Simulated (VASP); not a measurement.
Set up this calculation in VASP 6.6.1, as the native input.

* Task: single point
* Functional: PBE
* Potentials or basis: VASP PAW PBE potentials, release 64 (Be, Li_sv)
* Cutoff: 520 eV
* k mesh: 4 × 4 × 3
* Occupations: gaussian, width 0.1 eV
* Spin: no spin polarisation
* Dipole correction: no
* Further INCAR settings: LREAL = Auto; ALGO = Normal; EDIFF = 1e-06; NBANDS = 32

The structure of LiBe16 (a cell with a defect) lies in POSCAR:

```
LiBe16
1.0
   -2.2900000000     -3.9663960000      0.0000000000
    3.4350000000     -1.9831980000      0.0000000000
    0.0000000000      0.0000000000      7.1768600000
Be Li
16 1
Direct
    0.7530158207      0.4880501396      0.0233636994
    0.4989941086      0.3169294057      0.2556707251
    0.7445020601      0.3970697868      0.5170660985
    0.5453417043      0.5515212527      0.7655591721
    0.4920440349     -0.0320172227     -0.0019404029
    0.2491422222      0.8223789487      0.2510011342
    0.5217727768     -0.0965110164      0.4864216384
    0.1776928269      0.7778214188      0.7769077284
    0.2494339685      0.4807044506      0.0113095421
   -0.0016518571      0.3221977430      0.2612571515
    0.2439750494      0.5047682280      0.4904589194
   -0.0399525156      0.3766348586      0.7811352040
   -0.0056646071      0.0066110771      0.0123744925
    0.7502869863      0.8211488206      0.2462345650
   -0.0022046064     -0.0488068555      0.4949561507
    0.7542538447      0.9718775268      0.7459788821
    0.3233121708      0.1705280557      0.6917707744
```

The input as run:

INCAR

```
ALGO     = Normal         # electronic algorithm
EDIFF    = 1E-6           # SCF threshold, eV
ENCUT    = 520            # plane-wave cutoff, eV
GGA      = PE             # functional
ISIF     = 2              # what is computed and relaxed
ISMEAR   = 0              # smearing method
LASPH    = T              # aspherical terms in the spheres
LCHARG   = F              # write CHGCAR
LREAL    = Auto         
LWAVE    = F              # write WAVECAR
NBANDS   = 32             # bands
NELM     = 80             # most SCF steps
PREC     = Accurate       # precision mode
SIGMA    = 0.1            # smearing width, eV
```

KPOINTS

```
k-points
0
Gamma
  4 4 3
```

Potentials or basis: VASP PAW PBE potentials, release 64 (Be, Li_sv).

The run is started by

```console
$ cat potpaw_PBE.64/Be/POTCAR potpaw_PBE.64/Li_sv/POTCAR > POTCAR
$ mpirun -np 1 vasp_std > vasp.out
```

Results of the run:

| Quantity | Value |
| --- | --- |
| Largest force | 0.854 eV/Å |
| Band gap on the k mesh | zero (an odd number of electrons rules out a gap without spin polarisation) |

Caveat: the k points lie up to 0.40 Å⁻¹ apart, too coarse for converged energies and pressures of a metal.

Run time: 91 s on 1 thread of Intel(R) Xeon(R) 6975P-C (Granite Rapids), with other jobs on the host, peak memory 0.26 GiB.
